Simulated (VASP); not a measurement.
Here is a VASP 6.6.1 calculation.

File INCAR:

```
SYSTEM = ZnO
ALGO     = Normal         ! electronic algorithm
EDIFF    = 1E-6           ! SCF threshold, eV
ENCUT    = 600            ! plane-wave cutoff, eV
GGA      = PE             ! functional
GGA_COMPAT= .FALSE.      
ISIF     = 2              ! what is computed and relaxed
ISMEAR   = 1              ! smearing method
LASPH    = .TRUE.         ! aspherical terms in the spheres
LCHARG   = .FALSE.        ! write CHGCAR
LREAL    = .FALSE.        ! projectors in reciprocal space
LWAVE    = .FALSE.        ! write WAVECAR
NBANDS   = 26             ! bands
NELM     = 120            ! most SCF steps
PREC     = Accurate       ! precision mode
SIGMA    = 0.123          ! smearing width, eV
```

KPOINTS

```
k-points
0
G
  8 8 4
  0 0 0
```

File POSCAR:

```
ZnO
1.0
    3.2199992200      0.0000000000      0.0000000000
   -1.6099996100      2.7886011300      0.0000000000
    0.0000000000      0.0000000000      5.2000000000
Zn O
2 2
Direct
    0.3333333300      0.6666666700      0.0000000000
    0.6666666700      0.3333333300      0.5000000000
    0.3333333300      0.6666666700      0.3750000000
    0.6666666700      0.3333333300      0.8750000000
```

Potentials or basis: VASP PAW PBE potentials, release 64 (Zn, O).

The run is started by

```console
$ cat potpaw_PBE.64/Zn/POTCAR potpaw_PBE.64/O/POTCAR > POTCAR
$ mpirun -np 1 vasp_std > vasp.out
```

**Question.** Estimate the pressure.

**Answer.** 8.9 GPa.

**Question.** Estimate the largest force.

**Answer.** 0.158 eV/Å.

Stress tensor (GPa, compression positive):
```
 8.17  0.00  0.00
 0.00  8.17  0.00
 0.00  0.00 10.40
```

Caveat: the cell stands under pressure.

Time and hardware: the PBE single point behind this (4 atoms in its input) took 45 s of wall time on one MPI rank of Intel Xeon 8481C. The host was shared with other jobs.
